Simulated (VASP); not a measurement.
A run of VASP 6.6.1:

The input INCAR:

```
  PREC = Accurate
  ENCUT = 400
  EDIFF = 1E-6
  ISMEAR = 1
  SIGMA = 0.0146
  LREAL = F
  LASPH = T
  NELM = 200
  ALGO = Normal
  ISIF = 2
  LWAVE = F
  LCHARG = F
  LMAXMIX = 4
  LDAU = T
  LDAUTYPE = 2
  LDAUL = 2 -1
  LDAUU = 5.8 0
  LDAUJ = 0 0
  LDAUPRINT = 1
  GGA = PE
  NBANDS = 17
  GGA_COMPAT = F
```

File KPOINTS:

```
Automatic mesh
0
Gamma
  6 6 3
  0 0.5 0.5
```

File POSCAR:

```
MnBr
1.0
    3.7423440000     -0.0508180000      0.0837740000
   -1.9151820000      3.2616300000      0.0406920000
    0.1357480000      0.1545130000      6.2022470000
Mn Br
1 1
Direct
    0.0355620000      0.0285160000      0.0053150000
    0.3741280000      0.7104340000      0.2712340000
```

Potentials or basis: VASP PAW PBE potentials, release 64 (Mn_pv, Br).

The run is started by

```bash
$ cat potpaw_PBE.64/Mn_pv/POTCAR potpaw_PBE.64/Br/POTCAR > POTCAR
$ mpirun -np 1 vasp_std > vasp.out
```

Hardware: 1 thread of Intel(R) Xeon(R) Processor (Emerald Rapids), on a shared host.

**Question.** Estimate the wall time of this run.

**Answer.** Run time: 6.1 min on 1 thread of Intel(R) Xeon(R) Processor (Emerald Rapids), on a shared host, peak memory 0.2 GiB. Counts: scf iterations 133, k points 54.
